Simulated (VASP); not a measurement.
A run of VASP 6.6.1 is set up as follows.

INCAR

```
SYSTEM = H2C
ALGO     = Normal         ! electronic algorithm
DIPOL    = 0.5 0.5 0.627
EDIFF    = 1E-6           ! SCF threshold, eV
ENCUT    = 520            ! plane-wave cutoff, eV
GGA      = PE             ! functional
GGA_COMPAT= .False.      
IDIPOL   = 3            
ISIF     = 2              ! what is computed and relaxed
ISMEAR   = 0              ! smearing method
IVDW     = 12             ! dispersion correction
LASPH    = .True.         ! aspherical terms in the spheres
LCHARG   = .False.        ! write CHGCAR
LDIPOL   = .True.       
LREAL    = .False.        ! projectors in reciprocal space
LWAVE    = .False.        ! write WAVECAR
NBANDS   = 33             ! bands
NELM     = 120            ! most SCF steps
NELMDL   = -8           
PREC     = Accurate       ! precision mode
SIGMA    = 0.1            ! smearing width, eV
```

Contents of KPOINTS:

```
k-points
0
Gamma
  3 3 1
  0 0 0
```

The input POSCAR:

```
H2C
1.0
    8.4486369609      0.0000000000      0.0000000000
   -4.2243184805      7.3167342355      0.0000000000
    0.0000000000      0.0000000000     26.5390554614
C H
6 12
Direct
    0.6215795407      0.0967335294      0.6200734885
    0.6107955253     -0.0819024898      0.6367604702
    0.4338076379     -0.2489068162      0.6187211510
    0.2642625139     -0.2404293931      0.6348929592
    0.2759721670     -0.0612121863      0.6184125300
    0.4526578373      0.1061852329      0.6363859305
    0.6321003604      0.1063741218      0.5784427992
    0.7469450922      0.2152553134      0.6345569427
    0.7300430829     -0.0882300334      0.6226434281
    0.6168951862     -0.0845287039      0.6782955338
    0.4368429015     -0.2542775962      0.5769993554
    0.4257608937     -0.3759435692      0.6321691980
    0.1401077386     -0.3578091548      0.6193354516
    0.2512932372     -0.2521254755      0.6763254740
    0.1557922552     -0.0548574259      0.6315940838
    0.2709830094     -0.0588369492      0.5766538556
    0.4504355485      0.1136896635      0.6779009586
    0.4605177562      0.2321476690      0.6219748926
```

Potentials or basis: VASP PAW PBE potentials, release 64 (C, H).

Launch:

```bash
$ cat potpaw_PBE.64/C/POTCAR potpaw_PBE.64/H/POTCAR > POTCAR
$ mpirun -np 1 vasp_std > vasp.out
```

(1) Predict the dispersion energy per atom.

(2) Predict the gap between the frontier levels.

Answers

(1) -0.025 eV.

(2) 5.86 eV (least direct gap 5.92 eV).

The PBE+D3(BJ) single point behind this (18 atoms in its input) took 27 min of wall time on one MPI rank of virtual AMD Turin. The host was shared, so the time is rough.
